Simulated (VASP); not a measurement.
# AlV2N3 (P-3m1) in VASP: notebook

The runs below take AlV2N3 through single point, with PBE.

All numbers are computed with VASP 6.6.1; they aren't measurements. Logs are shortened: lines on timing, memory, paths and dates and some standing lists are left out, and cuts for length are marked.

## Step 1: The cell of the first run

Symmetry: P-3m1, No. 164, trigonal system. The conventional cell has a = 2.930 Å, b = 2.930 Å, c = 7.040 Å, α = 90.00°, β = 90.00°, γ = 120.00°. Al (site symmetry -3m) has 6 N at 2.04 Å within 2.7 Å. V (site symmetry 3m) has 6 N at 1.99 to 2.16 Å and 3 V at 2.68 Å within 2.7 Å. Within 2.7 Å of N (site symmetry 3m) lie 3 Al at 2.04 Å and 3 V at 2.16 Å. Within 2.6 Å of N (site symmetry -3m) lie 6 V at 1.99 Å.

## Step 2: Single point, PBE

The input, INCAR:

```
ALGO = Normal ; EDIFF = 1E-6
ENCUT = 520 ; GGA = PE
ISIF = 2 ; ISMEAR = 0
LASPH = T ; LCHARG = F
LREAL = F ; LWAVE = F
NBANDS = 31 ; NELM = 100
PREC = Accurate ; SIGMA = 0.1
```

The input, KPOINTS:

```
k-points
0
Gamma
  6 6 4
```

The input, POSCAR:

```
AlV2N3
1.0
    2.9299266882      0.0000000000      0.0000000000
   -1.4649633441      2.5373909432      0.0000000000
    0.0000000000      0.0000000000      7.0397807599
Al V N
1 2 3
Direct
    0.0000000000      0.0000000000      0.5000000000
    0.6666666667      0.3333333333      0.8523654364
    0.3333333333      0.6666666667      0.1476345636
    0.3333333333      0.6666666667      0.6620015939
    0.6666666667      0.3333333333      0.3379984061
    0.0000000000      0.0000000000      0.0000000000
```

Potentials or basis: VASP PAW PBE potentials, release 64 (Al, V_sv, N).

Command:

```
> cat potpaw_PBE.64/Al/POTCAR potpaw_PBE.64/V_sv/POTCAR potpaw_PBE.64/N/POTCAR > POTCAR
> mpirun -np 1 vasp_std > vasp.out
```

OUTCAR:

```text
EDIFF = 1E-6
   ENCUT = 520
   GGA = PE
   ISIF = 2
   ISMEAR = 0
   LASPH = T
   LREAL = F
   NELM = 100
   PREC = Accurate

 ion  position               nearest neighbor table
   1  0.000  0.000  0.500-   4 2.04   5 2.04   4 2.04   5 2.04   5 2.04   4 2.04   2 3.00   3 3.00
                             3 3.00   2 3.00   3 3.00   2 3.00
   2  0.667  0.333  0.852-   6 1.99   6 1.99   6 1.99   4 2.16   4 2.16   4 2.16   3 2.68   3 2.68
                             3 2.68   1 3.00   1 3.00   1 3.00
   3  0.333  0.667  0.148-   6 1.99   6 1.99   6 1.99   5 2.16   5 2.16   5 2.16   2 2.68   2 2.68
                             2 2.68   1 3.00   1 3.00   1 3.00
   4  0.333  0.667  0.662-   1 2.04   1 2.04   1 2.04   2 2.16   2 2.16   2 2.16
   5  0.667  0.333  0.338-   1 2.04   1 2.04   1 2.04   3 2.16   3 2.16   3 2.16
   6  0.000  0.000  0.000-   2 1.99   3 1.99   3 1.99   2 1.99   2 1.99   3 1.99

  LATTYP: Found a hexagonal cell.
 ALAT       =     2.9299266882
 C/A-ratio  =     2.4027156680

  Lattice vectors:

 A1 = (   2.9299266882,   0.0000000000,   0.0000000000)
 A2 = (  -1.4649633441,   2.5373909432,   0.0000000000)
 A3 = (   0.0000000000,   0.0000000000,   7.0397807599)

Analysis of symmetry for initial positions (statically):
=====================================================================
 Subroutine PRICEL returns:
 Original cell was already a primitive cell.

 Routine SETGRP: Setting up the symmetry group for a
 hexagonal supercell.

 Subroutine GETGRP returns: Found 12 space group operations
 (whereof 12 operations were pure point group operations)
 out of a pool of 24 trial point group operations.

The static configuration has the point symmetry D_3d.

Analysis of symmetry for dynamics (positions and initial velocities):
=====================================================================
 Subroutine PRICEL returns:
 Original cell was already a primitive cell.

 Routine SETGRP: Setting up the symmetry group for a
 hexagonal supercell.

 Subroutine GETGRP returns: Found 12 space group operations
 (whereof 12 operations were pure point group operations)
 out of a pool of 24 trial point group operations.

The dynamic configuration has the point symmetry D_3d.

 Subroutine INISYM returns: Found 12 space group operations
 (whereof 12 operations are pure point group operations),
 and found     1 'primitive' translations

[... 103 lines left out ...]
   EDIFFG = 0.1E-04   stopping-criterion for IOM
   NSW    =      0    number of steps for IOM
   IBRION =     -1    ionic relax: 0-MD 1-quasi-New 2-CG
   NFREE  =      0    steps in history (QN), initial steepest desc. (CG)
   ISIF   =      2    stress and relaxation
   ISYM   =      2    0-nonsym 1-usesym 2-fastsym
   POTIM  = 0.5000    time-step for ionic-motion
   TEBEG  =    0.0;   TEEND  =   0.0 temperature during run
   PSTRESS=    0.0 pullay stress
   NELECT =      44.0000    total number of electrons
   NUPDOWN=      -1.0000    fix difference up-down
   EMIN   =  10.00;   EMAX   =-10.00  energy-range for DOS
   EFERMI =   0.00;   METHOD = LEGACY
   ISMEAR =     0;   SIGMA  =   0.10  broadening in eV -4-tet -1-fermi 0-gaus
   EFERMI_NEDOS =   21; number of points for ismear=-14 and -15
   IALGO  =     38    algorithm
   IMIX   =      4    mixing-type and parameters
     AMIX     =   0.40;   BMIX     =  1.00
     AMIX_MAG =   1.60;   BMIX_MAG =  1.00
  volume/ion in A,a.u.               =       8.72        58.86
  Fermi-wavevector in a.u.,A,eV,Ry     =   1.545105  2.919825 32.481856  2.387349
  Thomas-Fermi vector in A             =   2.650531
   LORBIT       =      0    0 simple, 1 ext, 2 COOP (PROOUT), +10 PAW based schemes
   GGA     = PE    functional components
   LHFCALC =     F    Hartree Fock is set to
   AEXX    =    0.0000 exact exchange contribution
   IVDW    =     0    specifies the selected vdW correction
   LEPSILON=     F    determine dielectric tensor
   LRPA    =     F    only Hartree local field effects (RPA)
 non-spin polarized calculation
 Gauss-broadening in eV      SIGMA  =   0.10
  energy-cutoff  :      520.00
  volume of cell :       52.34
 maximum number of plane-waves:      1443
 NGX is ok and might be reduce to    24
   NGX = 11   NGY = 11   NGZ = 27

 number of electron      44.0000007 magnetization

 Free energy of the ion-electron system (eV)
  ---------------------------------------------------
  ext. energy  EPLUGINS =         0.00000000
  ---------------------------------------------------
  free energy    TOTEN  =       -52.99910221 eV

  energy without entropy =      -52.98576505  energy(sigma->0) =      -52.99243363

 E-fermi :  11.4834     XC(G=0): -13.0838

 val. band max:       11.4759274402   @ k =   0.0000   0.1667   0.2500
 cond. band min:      11.5173583735   @ k =   0.3333  -0.0000   0.5000
 fundamental gap:      0.0414309333
 Fermi energy:        11.4833669779

 k-point     1 :       0.0000    0.0000    0.0000
  band No.  band energies     occupation
      1     -53.9153      2.00000
      2     -53.8151      2.00000
      3     -28.0239      2.00000
      4     -27.6041      2.00000
      5     -27.6041      2.00000
      6     -27.5614      2.00000
[... 805 lines left out ...]
     30      14.6247      0.00000
     31      19.8371      0.00000

------------------------ aborting loop because EDIFF is reached ----------------------------------------

  FORCE on cell =-STRESS in cart. coord.  units (eV):
  Direction    XX          YY          ZZ          XY          YZ          ZX
  --------------------------------------------------------------------------------------
  -------------------------------------------------------------------------------------
  Total        0.1572229      0.1572229      0.1779326      0.0000000      0.0000000      0.0000000
  in kB        4.8130812      4.8130812      5.4470687      0.0000000      0.0000000      0.0000000
  external PRESSURE =       5.0244104 kB  Pullay stress =       0.0000000 kB

 VOLUME and BASIS-vectors are now :
 -----------------------------------------------------------------------------
  energy-cutoff  :      520.00
  volume of cell :       52.34
      direct lattice vectors                 reciprocal lattice vectors
     2.929926688  0.000000000  0.000000000     0.341305468  0.197052804  0.000000000
    -1.464963344  2.537390943  0.000000000     0.000000000  0.394105608  0.000000000
     0.000000000  0.000000000  7.039780760     0.000000000  0.000000000  0.142049878

 POSITION                                       TOTAL-FORCE (eV/Angst)
 -----------------------------------------------------------------------------------
      0.00000      0.00000      3.51989         0.000000      0.000000      0.000000
      1.46496      0.84580      6.00047         0.000000     -0.000000     -0.049342
     -0.00000      1.69159      1.03931        -0.000000      0.000000      0.049342
     -0.00000      1.69159      4.66035         0.000000     -0.000000     -0.021939
      1.46496      0.84580      2.37943        -0.000000      0.000000      0.021939
      0.00000      0.00000      0.00000         0.000000      0.000000      0.000000
 -----------------------------------------------------------------------------------
    total drift:                               -0.000000      0.000000      0.000000

  FREE ENERGIE OF THE ION-ELECTRON SYSTEM (eV)
  ---------------------------------------------------
  free  energy   TOTEN  =       -52.9991022110 eV

  energy  without entropy=      -52.9857650486  energy(sigma->0) =      -52.99243363
```

OSZICAR:

```text
N       E                     dE             d eps       ncg     rms          rms(c)
DAV:   1     0.527370608677E+03    0.52737E+03   -0.24766E+04  1488   0.156E+03
DAV:   2    -0.230861189301E+02   -0.55046E+03   -0.52273E+03  1572   0.491E+02
DAV:   3    -0.647812209286E+02   -0.41695E+02   -0.40808E+02  1789   0.136E+02
DAV:   4    -0.658146363271E+02   -0.10334E+01   -0.10308E+01  1779   0.212E+01
DAV:   5    -0.658328113085E+02   -0.18175E-01   -0.18171E-01  1806   0.272E+00    0.431E+01
DAV:   6    -0.549933213784E+02    0.10839E+02   -0.77555E+01  1870   0.695E+01    0.143E+01
DAV:   7    -0.539779454978E+02    0.10154E+01   -0.24479E+01  1913   0.503E+01    0.165E+01
DAV:   8    -0.531383858013E+02    0.83956E+00   -0.24117E+00  1733   0.137E+01    0.623E+00
DAV:   9    -0.530251674308E+02    0.11322E+00   -0.88544E-01  1996   0.769E+00    0.134E+00
DAV:  10    -0.530102855147E+02    0.14882E-01   -0.78097E-02  1664   0.234E+00    0.907E-01
DAV:  11    -0.530015424396E+02    0.87431E-02   -0.22091E-02  1814   0.897E-01    0.497E-01
DAV:  12    -0.529995019704E+02    0.20405E-02   -0.12940E-02  2057   0.110E+00    0.191E-01
DAV:  13    -0.529991952364E+02    0.30673E-03   -0.17847E-03  1714   0.319E-01    0.880E-02
DAV:  14    -0.529991022854E+02    0.92951E-04   -0.40033E-04  2040   0.158E-01    0.223E-02
DAV:  15    -0.529991031941E+02   -0.90865E-06   -0.62805E-05  1677   0.503E-02    0.179E-02
DAV:  16    -0.529991022110E+02    0.98306E-06   -0.37238E-06  1590   0.151E-02
   1 F= -.52999102E+02 E0= -.52992434E+02  d E =-.133372E-01
```

stdout:

```text
POSCAR found type information on POSCAR AlV N
 POSCAR found :  3 types and       6 ions
 scaLAPACK will be used
 LDA part: xc-table for (Slater+PW92), standard interpolation
 POSCAR, INCAR and KPOINTS ok, starting setup
 FFT: planning ... GRIDC
 FFT: planning ... GRID_SOFT
 FFT: planning ... GRID
 WAVECAR not read
 entering main loop
```

Run time: 22 s. Hardware: 1 thread of Intel Xeon 6975P-C (Granite Rapids), shared host; peak memory 0.19 GiB.

Results:

```yaml
Free_energy: -52.9991 eV
Pressure: 0.5 GPa
Largest_force: 0.049 eV/Å
Band_gap_on_the_k_mesh: zero (bands 22 and 23 overlap by 1.26 eV)
```

Forces on the atoms (eV/Å):
```
Al   0.000  0.000  0.000
V    0.000  0.000 -0.049
V    0.000  0.000  0.049
N    0.000  0.000 -0.022
N    0.000  0.000  0.022
N    0.000  0.000  0.000
```

Levels at points of the mesh, in eV from the Fermi level:
```
           k point  band 20  band 21  band 22  band 23  band 24  band 25
(0.00, 0.00, 0.00)    -1.71    -1.42    -1.42    -0.80     0.48     0.48
(0.50, 0.00, 0.00)    -3.40    -3.09     0.46     0.50     1.04     1.20
(0.00, 0.00, 0.50)    -2.23    -1.37    -1.37    -0.51     0.47     0.47
(0.50, 0.00, 0.50)    -2.92    -2.47     0.36     0.51     0.99     1.04
```

Caveat: the k points lie up to 0.41 Å⁻¹ apart, too coarse for converged energies and pressures of a metal; the run has no spin polarisation. With open d or f shells a metallic result of PBE can be an artefact of self-interaction; +U or a hybrid may open a gap.

## Step 3: Single point, PBE, collinear spin, antiferromagnetic start

The input, INCAR:

```
SYSTEM = AlV2N3
ALGO = Normal ; EDIFF = 1E-6
ENCUT = 520 ; GGA = PE
ISIF = 2 ; ISMEAR = 0
ISPIN = 2 ; LASPH = .TRUE.
LCHARG = .TRUE. ; LELF = .TRUE.
LMAXMIX = 4 ; LORBIT = 11
LREAL = .FALSE. ; LVHAR = .TRUE.
LWAVE = .FALSE. ; MAGMOM = 0 2 -2 0 0 0
NBANDS = 35 ; NELM = 150
PREC = Accurate ; SIGMA = 0.1
```

The input, KPOINTS:

```
k-points
0
G
  6 6 2
  0 0 0
```

The input, POSCAR:

```
AlV2N3
1.0
    2.9299266882      0.0000000000      0.0000000000
   -1.4649633441      2.5373909432      0.0000000000
    0.0000000000      0.0000000000      7.0397807599
Al V N
1 2 3
Direct
    0.0000000000      0.0000000000      0.4999995431
    0.6666666667      0.3333333333      0.8523654364
    0.3333333333      0.6666666667      0.1476343900
    0.3333333333      0.6666666667      0.6620015939
    0.6666666667      0.3333333333      0.3380009947
    0.0000000000      0.0000000000     -0.0000019581
```

Potentials or basis: VASP PAW PBE potentials, release 64 (Al, V_sv, N).

Command:

```
> cat potpaw_PBE.64/Al/POTCAR potpaw_PBE.64/V_sv/POTCAR potpaw_PBE.64/N/POTCAR > POTCAR
> mpirun -np 1 vasp_std > vasp.out
```

Wall time 42 s (1 thread of Intel Xeon 6975P-C (Granite Rapids), shared host); peak memory 0.21 GiB.

It converged, with:

```
Free energy                                           : -52.9899 eV
Pressure                                              : 0.6 GPa
Largest force                                         : 0.073 eV/Å
Band gap on the k mesh                                : zero (filled and empty bands overlap)
Net moment                                            : 0.00 μB per cell
Valence electrons inside the program's atomic spheres : Al 0.69; V 11.71; N 3.77, 3.82 (each value once)
```

Forces on the atoms (eV/Å):
```
Al   0.000  0.000  0.000
V    0.000  0.000 -0.073
V    0.000  0.000  0.073
N    0.000  0.000 -0.008
N    0.000  0.000  0.008
N    0.000  0.000  0.000
```

Levels at points of the mesh, in eV from the Fermi level:
Spin up:
```tsv
k point	band 20	band 21	band 22	band 23	band 24	band 25
(0.00, 0.00, 0.00)	-1.67	-1.39	-1.39	-0.77	0.50	0.50
(0.50, 0.00, 0.00)	-3.37	-3.07	0.49	0.52	1.06	1.22
(0.00, 0.00, 0.50)	-2.19	-1.34	-1.34	-0.48	0.49	0.49
(0.50, 0.00, 0.50)	-2.89	-2.45	0.38	0.53	1.01	1.06
```
Spin down:
```tsv
k point	band 20	band 21	band 22	band 23	band 24	band 25
(0.00, 0.00, 0.00)	-1.67	-1.39	-1.39	-0.77	0.50	0.50
(0.50, 0.00, 0.00)	-3.37	-3.07	0.49	0.52	1.06	1.22
(0.00, 0.00, 0.50)	-2.19	-1.34	-1.34	-0.48	0.49	0.49
(0.50, 0.00, 0.50)	-2.89	-2.45	0.38	0.53	1.01	1.06
```

Caveat: the k points lie up to 0.45 Å⁻¹ apart, too coarse for converged energies and pressures of a metal. With open d or f shells a metallic result of PBE can be an artefact of self-interaction; +U or a hybrid may open a gap.

## Step 4: Single point, PBE

The input, INCAR:

```
SYSTEM = AlV2N3
ALGO = Normal
EDIFF = 1E-6
ENCUT = 520
GGA = PE
ISIF = 2
ISMEAR = 0
LASPH = .TRUE.
LCHARG = .FALSE.
LREAL = .FALSE.
LWAVE = .FALSE.
NBANDS = 31
NELM = 80
PREC = Accurate
SIGMA = 0.1
```

The input, KPOINTS:

```
k-points
0
G
  12 12 6
  0 0 0
```

The input, POSCAR:

```
AlV2N3
1.0
    2.9259910333      0.0000000000      0.0000000000
   -1.4629955166      2.5339825660      0.0000000000
    0.0000000000      0.0000000000      7.0545034145
Al V N
1 2 3
Direct
    0.0000000000      0.0000000000      0.5000000000
    0.6666666667      0.3333333333      0.8520467434
    0.3333333333      0.6666666667      0.1479532566
    0.3333333333      0.6666666667      0.6618730265
    0.6666666667      0.3333333333      0.3381269735
    0.0000000000      0.0000000000      0.0000000000
```

Command:

```
> cat potpaw_PBE.64/Al/POTCAR potpaw_PBE.64/V_sv/POTCAR potpaw_PBE.64/N/POTCAR > POTCAR
> mpirun -np 1 vasp_std > vasp.out
```

It took 75 s on 1 thread of Intel Xeon 6975P-C (Granite Rapids), shared host; peak memory 0.27 GiB.

It converged, with:

```yaml
Free_energy: -53.0271 eV
Pressure: 0.5 GPa
Largest_force: 0.077 eV/Å
Band_gap_on_the_k_mesh: zero (bands 22 and 23 overlap by 1.27 eV)
```

Forces on the atoms (eV/Å):
```
Al   0.000  0.000  0.000
V    0.000  0.000 -0.077
V    0.000  0.000  0.077
N    0.000  0.000 -0.027
N    0.000  0.000  0.027
N    0.000  0.000  0.000
```

Levels at points of the mesh, in eV from the Fermi level:
| k point | band 18 | band 19 | band 20 | band 21 | band 22 | band 23 | band 24 | band 25 | band 26 | band 27 |
| --- | --- | --- | --- | --- | --- | --- | --- | --- | --- | --- |
| (0.00, 0.00, 0.00) | -1.88 | -1.81 | -1.81 | -1.50 | -1.50 | -0.93 | 0.36 | 0.36 | 0.74 | 0.87 |
| (0.50, 0.00, 0.00) | -3.89 | -3.83 | -3.51 | -3.21 | 0.34 | 0.41 | 0.95 | 1.10 | 1.12 | 1.88 |
| (0.00, 0.00, 0.50) | -3.03 | -2.33 | -2.33 | -1.46 | -1.46 | -0.63 | 0.35 | 0.35 | 0.85 | 1.09 |
| (0.50, 0.00, 0.50) | -4.30 | -4.13 | -3.02 | -2.59 | 0.24 | 0.43 | 0.90 | 0.94 | 1.23 | 1.53 |

Caveat: the run has no spin polarisation. With open d or f shells a metallic result of PBE can be an artefact of self-interaction; +U or a hybrid may open a gap.

## Step 5: The runs side by side

| spin | cell | k mesh | gap on the mesh (eV) | pressure (GPa) | largest force (eV/Å) |
| --- | --- | --- | --- | --- | --- |
| off | a = 2.930, b = 2.930, c = 7.040 Å, angles 90.0, 90.0, 120.0°, 6 atoms | 6 × 6 × 4 | none | 0.5 | 0.05 |
| collinear, antiferromagnetic start | a = 2.930, b = 2.930, c = 7.040 Å, angles 90.0, 90.0, 120.0°, 6 atoms | 6 × 6 × 2 | none | 0.6 | 0.07 |
| off | a = 2.926, b = 2.926, c = 7.055 Å, angles 90.0, 90.0, 120.0°, 6 atoms | 12 × 12 × 6 | none | 0.5 | 0.08 |

Alike in all rows: task single point; level PBE; potentials or basis VASP PAW PBE potentials, release 64 (Al, V_sv, N); cutoff (eV) 520; smearing gaussian 0.1 eV.

Caveats: some runs use coarse meshes.

Absolute energies hang on the potentials; compare differences alone.
